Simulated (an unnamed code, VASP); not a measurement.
## Ba2Y3Si4 in VASP and in the unnamed code

```
Ba Y Si
1.0
     3.54228    0.00000    0.00000
    -1.77114    3.06770    0.00000
     0.00000    0.00000   33.38930
Ba Y Si
2 3 4
Direct
  0.00000 0.00000 0.60766
  0.00000 0.00000 0.39234
  0.00000 0.00000 0.24896
  0.00000 0.00000 0.75104
  0.33333 0.66667 0.50000
  0.33333 0.66667 0.18458
  0.33333 0.66667 0.68465
  0.33333 0.66667 0.31535
  0.33333 0.66667 0.81542
```

Change from the starting cell: species swapped into the Te2W3Se4 type (P-6m2, No. 187).

Alike in both runs: functional PBE; k mesh 12 × 12 × 2; occupations gaussian, width 0.1 eV; no spin polarisation.

The unnamed code relaxed the structure, and its values are those at the end. VASP's run is a single point on that final structure, the one shown.

|  | VASP | unnamed code |
| --- | --- | --- |
| version | VASP 6.6.1 | unnamed code |
| potentials or method | VASP PAW PBE potentials, release 64 (Ba_sv, Y_sv, Si) | scalar-relativistic, plane waves, PAW |
| plane-wave cutoff (eV) | 520 | 420 |
| valence electrons in the cell | 69 | 69 |

|  | VASP | unnamed code | unnamed code less VASP |
| --- | --- | --- | --- |
| gap on the k mesh at the Fermi level (eV) | none | none | - |
| rms of the force components (eV/Å) | 0.026 | 0.002 | -0.0232 |

A gap of «none» marks a metal or a gap that the smearing closes. The functional is the same, so the differences come from potentials, cutoffs and numerics.

Neither program's run includes spin-orbit coupling.

Run times:

- unnamed code: 8.6 min of wall time on 1 thread of an Intel Xeon at 2.5 GHz (Skylake/Cascade Lake), started by `dft run input.yaml --threads 1 --pin off --max-ram 2560MiB --backend cpu --events-out ev --progress --plain --runs-dir out`.

Each run was timed once on a host shared with other jobs, which can slow it. The unnamed code's time covers its whole relaxation, of 4 steps. The unnamed code was a development build. These times show the scale of the cost.
